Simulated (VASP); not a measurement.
A run of VASP 6.6.1 is set up as follows.

INCAR

```
SYSTEM = BN
PREC = Accurate ; ENCUT = 600
EDIFF = 1E-6 ; ISMEAR = 0
SIGMA = 0.02 ; LREAL = .False.
LASPH = .True. ; NELM = 120
ALGO = Normal ; ISIF = 2
LWAVE = .False. ; LCHARG = .False.
GGA = PS ; NBANDS = 16
GGA_COMPAT = .False.
```

Contents of KPOINTS:

```
regular mesh
0
Gamma
  12 12 6
  0 0 0
```

POSCAR

```
BN
1.0
    2.5410015227      0.0000000000      0.0000000000
   -1.2705007614      2.2005718697      0.0000000000
    0.0000000000      0.0000000000      4.2032966695
B N
2 2
Direct
    0.3333333333      0.6666666667     -0.0002330906
    0.6666666667      0.3333333333      0.4997669094
    0.3333333333      0.6666666667      0.3742330906
    0.6666666667      0.3333333333      0.8742330906
```

Potentials or basis: VASP PAW PBE potentials, release 64 (B, N).

Run with:

```bash
$ cat potpaw_PBE.64/B/POTCAR potpaw_PBE.64/N/POTCAR > POTCAR
$ mpirun -np 1 vasp_std > vasp.out
```

(1) Estimate the largest force.

(2) Estimate the pressure.

Answers

(1) 0.003 eV/Å.

(2) 0.3 GPa.

Caveat: the PAW data sets were made with another functional, which shifts forces and pressure a little.

Timing: the PBEsol single point behind this (4 atoms in its input) took 54 s on one MPI rank of Intel Xeon (Emerald Rapids). The host was shared with other jobs.
